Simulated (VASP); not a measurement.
# Mg2ZnTeS2 (I4/mmm) in VASP: single point with PBE

Aim: the single point of Mg2ZnTeS2 with PBE.

Everything below comes from runs of VASP 6.6.1. Logs are shortened: lines on timing, memory, paths and dates and some standing lists are left out, and cuts for length are marked.

### 1 The cell of the first run

The structure is tetragonal, space group I4/mmm (No. 139). The conventional cell has a = 3.829 Å, b = 3.829 Å, c = 16.805 Å, α = 90.00°, β = 90.00°, γ = 90.00°. Mg (site symmetry 4mm) has 5 S at 2.53 to 2.71 Å and 1 Te at 3.01 Å within 3.3 Å. Zn (site symmetry 4/mmm) has 4 Te at 2.71 Å and 2 S at 2.86 Å within 3.6 Å. Within 3.6 Å of Te (site symmetry 4/mmm) lie 4 Zn at 2.71 Å and 2 Mg at 3.01 Å. S (site symmetry 4mm) has 5 Mg at 2.53 to 2.71 Å and 1 Zn at 2.86 Å within 3.3 Å.

### 2 Single point, PBE

INCAR reads:

```
PREC     = Accurate       # precision mode
ENCUT    = 600            # plane-wave cutoff, eV
EDIFF    = 1E-6           # SCF threshold, eV
ISMEAR   = 0              # smearing method
SIGMA    = 0.15           # smearing width, eV
LREAL    = F              # projectors in reciprocal space
LASPH    = T              # aspherical terms in the spheres
NELM     = 120            # most SCF steps
ALGO     = Normal         # electronic algorithm
ISIF     = 2              # what is computed and relaxed
LWAVE    = F              # write WAVECAR
LCHARG   = T              # write CHGCAR
GGA      = PE             # functional
LELF     = T              # ELF
LVHAR    = T            
NBANDS   = 26             # bands
GGA_COMPAT= F
```

KPOINTS reads:

```
Automatic mesh
0
Gamma
  4 4 4
```

POSCAR reads:

```
Mg2ZnTeS2
1.0
   -1.9145946243      1.9145946243      8.4025700349
    1.9145946243     -1.9145946243      8.4025700349
    1.9145946243      1.9145946243     -8.4025700349
Mg Zn Te S
2 1 1 2
Direct
    0.8208085623      0.8208085623      0.0000000000
    0.1791914377      0.1791914377      0.0000000000
    0.5000000000      0.5000000000      0.0000000000
    0.0000000000      0.0000000000      0.0000000000
    0.6704178191      0.6704178191      0.0000000000
    0.3295821809      0.3295821809      0.0000000000
```

Potentials or basis: VASP PAW PBE potentials, release 64 (Mg, Zn, Te, S).

Launch:

```bash
cat potpaw_PBE.64/Mg/POTCAR potpaw_PBE.64/Zn/POTCAR potpaw_PBE.64/Te/POTCAR potpaw_PBE.64/S/POTCAR > POTCAR
mpirun -np 1 vasp_std > vasp.out
```

OUTCAR:

```text
PREC = Accurate
   ENCUT = 600
   EDIFF = 1E-6
   ISMEAR = 0
   LREAL = F
   LASPH = T
   NELM = 120
   ISIF = 2
   GGA = PE

 ion  position               nearest neighbor table
   1  0.821  0.821  0.000-   5 2.53   6 2.71   6 2.71   6 2.71   6 2.71   4 3.01   2 3.60   2 3.60
                             2 3.60   2 3.60
   2  0.179  0.179  0.000-   6 2.53   5 2.71   5 2.71   5 2.71   5 2.71   4 3.01   1 3.60   1 3.60
                             1 3.60   1 3.60
   3  0.500  0.500  0.000-   4 2.71   4 2.71   4 2.71   4 2.71   6 2.86   5 2.86
   4  0.000  0.000  0.000-   3 2.71   3 2.71   3 2.71   3 2.71   2 3.01   1 3.01
   5  0.670  0.670  0.000-   1 2.53   2 2.71   2 2.71   2 2.71   2 2.71   3 2.86
   6  0.330  0.330  0.000-   2 2.53   1 2.71   1 2.71   1 2.71   1 2.71   3 2.86

  LATTYP: Found a body centered tetragonal cell.
 ALAT       =     3.8291892486
 C/A-ratio  =     4.3886940495

  Lattice vectors:

 A1 = (  -1.9145946243,   1.9145946243,   8.4025700349)
 A2 = (   1.9145946243,  -1.9145946243,   8.4025700349)
 A3 = (   1.9145946243,   1.9145946243,  -8.4025700349)

Analysis of symmetry for initial positions (statically):
=====================================================================
 Subroutine PRICEL returns:
 Original cell was already a primitive cell.

 Routine SETGRP: Setting up the symmetry group for a
 body centered tetragonal supercell.

 Subroutine GETGRP returns: Found 16 space group operations
 (whereof 16 operations were pure point group operations)
 out of a pool of 16 trial point group operations.

The static configuration has the point symmetry D_4h.

Analysis of symmetry for dynamics (positions and initial velocities):
=====================================================================
 Subroutine PRICEL returns:
 Original cell was already a primitive cell.

 Routine SETGRP: Setting up the symmetry group for a
 body centered tetragonal supercell.

 Subroutine GETGRP returns: Found 16 space group operations
 (whereof 16 operations were pure point group operations)
 out of a pool of 16 trial point group operations.

The dynamic configuration has the point symmetry D_4h.

 Subroutine INISYM returns: Found 16 space group operations
 (whereof 16 operations are pure point group operations),
 and found     1 'primitive' translations

----------------------------------------------------------------------------------------

                                     Primitive cell

  volume of cell :     123.2043

  direct lattice vectors                    reciprocal lattice vectors
    -1.914594624  1.914594624  8.402570035     0.000000000  0.261151888  0.059505603
     1.914594624 -1.914594624  8.402570035     0.261151888  0.000000000  0.059505603
     1.914594624  1.914594624 -8.402570035     0.261151888  0.261151888  0.000000000

  length of vectors
     8.828053485  8.828053485  8.828053485     0.267845525  0.267845525  0.369324541

  position of ions in fractional coordinates (direct lattice)
     0.820808562  0.820808562  0.000000000
     0.179191438  0.179191438  0.000000000
     0.500000000  0.500000000  0.000000000
     0.000000000  0.000000000  0.000000000
     0.670417819  0.670417819  0.000000000
     0.329582181  0.329582181  0.000000000

  ion indices of the primitive-cell ions
   primitive index   ion index
                 1           1
                 2           2
                 3           3
                 4           4
                 5           5
                 6           6

----------------------------------------------------------------------------------------

 KPOINTS: Automatic mesh

Automatic generation of k-mesh.
 Grid dimensions read from file:
 generate k-points for:    4    4    4

 Generating k-lattice:

  Cartesian coordinates                     Fractional coordinates (reciprocal lattice)
     0.000000000  0.065287972  0.014876401     0.250000000  0.000000000 -0.000000000
     0.065287972  0.000000000  0.014876401     0.000000000  0.250000000 -0.000000000
     0.065287972  0.065287972  0.000000000     0.000000000  0.000000000  0.250000000

  Length of vectors
     0.066961381  0.066961381  0.092331135

  Shift w.r.t. Gamma in fractional coordinates (k-lattice)
     0.000000000  0.000000000  0.000000000

 Subroutine IBZKPT returns following result:
 ===========================================

 Found     13 irreducible k-points:

 Following reciprocal coordinates:
            Coordinates               Weight
  0.000000  0.000000  0.000000      1.000000
  0.250000  0.000000 -0.000000      8.000000
  0.500000  0.000000 -0.000000      4.000000
  0.250000  0.250000 -0.000000      8.000000
  0.500000  0.250000 -0.000000     16.000000
 -0.250000  0.250000  0.000000      4.000000
  0.500000  0.500000 -0.000000      2.000000
  0.250000  0.250000  0.250000      2.000000
 -0.250000  0.250000  0.250000      4.000000
  0.500000  0.500000  0.250000      4.000000
 -0.250000  0.500000  0.250000      8.000000
 -0.250000 -0.250000  0.250000      2.000000
  0.500000  0.500000  0.500000      1.000000
   k-points           NKPTS =     13   k-points in BZ     NKDIM =     13   number of bands    NBANDS=     26
   number of dos      NEDOS =    301   number of ions     NIONS =      6
   total plane-waves  NPLWV = 373248
   dimension x,y,z NGX =    72 NGY =   72 NGZ =   72
   dimension x,y,z NGXF=   144 NGYF=  144 NGZF=  144
   ions per type =               2   1   1   2
   NGX,Y,Z   is equivalent  to a cutoff of  13.56, 13.56, 13.56 a.u.
   NGXF,Y,Z  is equivalent  to a cutoff of  27.12, 27.12, 27.12 a.u.
 SYSTEM =  unknown system
   PREC   = accura    normal or accurate (medium, high low for compatibility)
   ISTART =      0    job   : 0-new  1-cont  2-samecut
   ICHARG =      2    charge: 1-file 2-atom 10-const
   ISPIN  =      1    spin polarized calculation?
   LNONCOLLINEAR =      F non collinear calculations
   LSORBIT =      F    spin-orbit coupling
   LASPH  =      T    aspherical Exc in radial PAW
   ENCUT  =  600.0 eV  44.10 Ry    6.64 a.u.  17.63 17.63 17.63*2*pi/ulx,y,z
   NELM   =    120;   NELMIN=  2; NELMDL= -5     # of ELM steps
   EDIFF  = 0.1E-05   stopping-criterion for ELM
   LREAL  =      F    real-space projection
   EDIFFG = 0.1E-04   stopping-criterion for IOM
   NSW    =      0    number of steps for IOM
   IBRION =     -1    ionic relax: 0-MD 1-quasi-New 2-CG
   NFREE  =      0    steps in history (QN), initial steepest desc. (CG)
   ISIF   =      2    stress and relaxation
   ISYM   =      2    0-nonsym 1-usesym 2-fastsym
   POTIM  = 0.5000    time-step for ionic-motion
   TEBEG  =    0.0;   TEEND  =   0.0 temperature during run
   PSTRESS=    0.0 pullay stress
   NELECT =      34.0000    total number of electrons
   NUPDOWN=      -1.0000    fix difference up-down
   EMIN   =  10.00;   EMAX   =-10.00  energy-range for DOS
   EFERMI =   0.00;   METHOD = LEGACY
   ISMEAR =     0;   SIGMA  =   0.15  broadening in eV -4-tet -1-fermi 0-gaus
   EFERMI_NEDOS =   21; number of points for ismear=-14 and -15
   IALGO  =     38    algorithm
   IMIX   =      4    mixing-type and parameters
     AMIX     =   0.40;   BMIX     =  1.00
     AMIX_MAG =   1.60;   BMIX_MAG =  1.00
  volume/ion in A,a.u.               =      20.53       138.57
  Fermi-wavevector in a.u.,A,eV,Ry     =   1.065841  2.014148 15.456458  1.136018
  Thomas-Fermi vector in A             =   2.201406
   LORBIT       =      0    0 simple, 1 ext, 2 COOP (PROOUT), +10 PAW based schemes
   GGA     = PE    functional components
   LHFCALC =     F    Hartree Fock is set to
   AEXX    =    0.0000 exact exchange contribution
   IVDW    =     0    specifies the selected vdW correction
   LEPSILON=     F    determine dielectric tensor
   LRPA    =     F    only Hartree local field effects (RPA)
 non-spin polarized calculation
 Gauss-broadening in eV      SIGMA  =   0.15
  energy-cutoff  :      600.00
  volume of cell :      123.20
 maximum number of plane-waves:      4138
 NGX is ok and might be reduce to    72

 number of electron      34.0000006 magnetization

 Free energy of the ion-electron system (eV)
  ---------------------------------------------------
  ext. energy  EPLUGINS =         0.00000000
  ---------------------------------------------------
  free energy    TOTEN  =       -20.87476758 eV

  energy without entropy =      -20.86246772  energy(sigma->0) =      -20.86861765

 E-fermi :   4.6692     XC(G=0):  -9.6408

 val. band max:        4.5328798900   @ k =   0.5000   0.5000   0.5000
 cond. band min:       4.6808580607   @ k =  -0.2500  -0.2500   0.2500
 fundamental gap:      0.1479781707
 Fermi energy:         4.6692405883

 k-point     1 :       0.0000    0.0000    0.0000
  band No.  band energies     occupation
      1      -8.5532      2.00000
      2      -7.5641      2.00000
      3      -7.5359      2.00000
      4      -2.8756      2.00000
      5      -2.8287      2.00000
      6      -2.6716      2.00000
[... 18 lines left out ...]
     25      11.5796      0.00000
     26      12.1332      0.00000

 k-point     2 :       0.2500    0.0000   -0.0000
  band No.  band energies     occupation
      1      -8.1785      2.00000
      2      -7.5194      2.00000
      3      -7.1588      2.00000
      4      -2.9530      2.00000
      5      -2.8929      2.00000
      6      -2.7389      2.00000
[... 18 lines left out ...]
     25      10.9551      0.00000
     26      11.5026      0.00000

 k-point     3 :       0.5000    0.0000   -0.0000
  band No.  band energies     occupation
      1      -7.5671      2.00000
      2      -7.5320      2.00000
      3      -6.7879      2.00000
      4      -3.1798      2.00000
      5      -3.0653      2.00000
      6      -2.8076      2.00000
[... 253 lines left out ...]
 k-point    12 :      -0.2500   -0.2500    0.2500
  band No.  band energies     occupation
      1      -8.4771      2.00000
      2      -7.9126      2.00000
      3      -7.2547      2.00000
      4      -2.8756      2.00000
      5      -2.8287      2.00000
      6      -2.6715      2.00000
[... 18 lines left out ...]
     25      11.8136      0.00000
     26      11.8232      0.00000

 k-point    13 :       0.5000    0.5000    0.5000
  band No.  band energies     occupation
      1      -8.3066      2.00000
      2      -8.1893      2.00000
      3      -7.1394      2.00000
      4      -2.8756      2.00000
      5      -2.8287      2.00000
      6      -2.6714      2.00000
[... 18 lines left out ...]
     25      10.7704      0.00000
     26      12.3484      0.00000

------------------------ aborting loop because EDIFF is reached ----------------------------------------

  FORCE on cell =-STRESS in cart. coord.  units (eV):
  Direction    XX          YY          ZZ          XY          YZ          ZX
  --------------------------------------------------------------------------------------
  -------------------------------------------------------------------------------------
  Total       -0.2780525     -0.2780525      0.0432778      0.0000000      0.0000000      0.0000000
  in kB       -3.6158594     -3.6158594      0.5627949      0.0000000      0.0000000      0.0000000
  external PRESSURE =      -2.2229746 kB  Pullay stress =       0.0000000 kB

 VOLUME and BASIS-vectors are now :
 -----------------------------------------------------------------------------
  energy-cutoff  :      600.00
  volume of cell :      123.20
      direct lattice vectors                 reciprocal lattice vectors
    -1.914594624  1.914594624  8.402570035     0.000000000  0.261151888  0.059505603
     1.914594624 -1.914594624  8.402570035     0.261151888  0.000000000  0.059505603
     1.914594624  1.914594624 -8.402570035     0.261151888  0.261151888  0.000000000

 POSITION                                       TOTAL-FORCE (eV/Angst)
 -----------------------------------------------------------------------------------
      0.00000      0.00000     13.79380        -0.000000     -0.000000     -0.034468
      0.00000      0.00000      3.01134        -0.000000     -0.000000      0.034468
      0.00000      0.00000      8.40257         0.000000      0.000000     -0.000000
      0.00000      0.00000      0.00000         0.000000      0.000000     -0.000000
      0.00000      0.00000     11.26647         0.000000      0.000000      0.001630
      0.00000      0.00000      5.53867         0.000000      0.000000     -0.001630
 -----------------------------------------------------------------------------------
    total drift:                                0.000000      0.000000      0.000000

  FREE ENERGIE OF THE ION-ELECTRON SYSTEM (eV)
  ---------------------------------------------------
  free  energy   TOTEN  =       -20.8747675789 eV

  energy  without entropy=      -20.8624677207  energy(sigma->0) =      -20.86861765
```

Wall time 6 min (1 thread of Intel Xeon 8481C, shared host); peak memory 0.76 GiB.

What came out:

| Quantity | Value |
| --- | --- |
| Free energy | -20.8748 eV |
| Pressure | -0.2 GPa |
| Largest force | 0.034 eV/Å |
| Band gap on the k mesh | zero (bands 17 and 18 overlap by 0.98 eV) |

Forces in eV/Å, atoms in the order of the input:
```
Mg   0.000  0.000 -0.034
Mg   0.000  0.000  0.034
Zn   0.000  0.000  0.000
Te   0.000  0.000  0.000
S    0.000  0.000  0.002
S    0.000  0.000 -0.002
```

Stress tensor (GPa, compression positive):
```
-0.36  0.00  0.00
 0.00 -0.36  0.00
 0.00  0.00  0.06
```

Levels at points of the mesh, in eV from the Fermi level:
```
           k point  band 15  band 16  band 17  band 18  band 19  band 20
(0.00, 0.00, 0.00)    -1.03    -1.03    -0.85     0.17     1.83     2.16
(0.50, 0.00, 0.00)    -1.62    -1.33     0.07     2.85     3.57     3.80
(0.50, 0.50, 0.00)    -3.02    -2.81    -2.36    -0.91     1.98     2.97
(0.50, 0.50, 0.50)    -1.52    -1.47    -1.47    -0.14     3.03     3.48
```

Caveat: the k points lie up to 0.42 Å⁻¹ apart, too coarse for converged energies and pressures of a metal; spin-orbit coupling is left out, which moves the levels of the heavy elements.

The gap in the log of VASP goes by the Fermi energy; the results here count the filled bands.